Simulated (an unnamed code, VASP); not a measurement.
CdIr: VASP beside the unnamed code

```
Cd Ir
1.0
     5.56037    0.00000    0.00000
    -2.78018    4.81542    0.00000
     0.00000    0.00000    4.52312
Cd Ir
3 3
Direct
  0.50000 0.00000 0.00000
  0.50000 0.50000 0.00000
  0.00000 0.50000 0.00000
  0.00000 0.00000 0.00000
  0.33333 0.66667 0.50000
  0.66667 0.33333 0.50000
```

Alike in both runs: functional PBE; k mesh 6 × 6 × 4; occupations gaussian, width 0.1 eV; no spin polarisation.

The unnamed code relaxed the structure, and its values are those at the end. VASP's run is a single point on that final structure, the one shown.

```csv
,VASP,unnamed code
version,VASP 6.6.1,unnamed code
potentials or method,"VASP PAW PBE potentials, release 64 (Cd_sv_GW, Ir_sv_GW)","scalar-relativistic, plane waves, PAW"
plane-wave cutoff (eV),630,420
valence electrons in the cell,111,111
```

```csv
,VASP,unnamed code,unnamed code less VASP
gap on the k mesh at the Fermi level (eV),none,none,-
pressure (GPa),-0.3,0.0,+0.33
```

A gap of «none» marks a metal or a gap that the smearing closes. With one functional, cell and mesh, what is left measures potentials, basis and numerics.

Spin-orbit coupling is off throughout.

Cost of the runs:

- unnamed code: 13 s of wall time on 1 thread of an Intel Xeon 6975P-C (Granite Rapids), started by `dft run input.yaml --threads 1 --pin off --max-ram 2560MiB --backend cpu --events-out ev --progress --plain --runs-dir out`.

Each time is that of a single run on a host shared with other jobs, which can slow it. The unnamed code's time covers its whole relaxation, of 3 steps. The unnamed code was a development build.
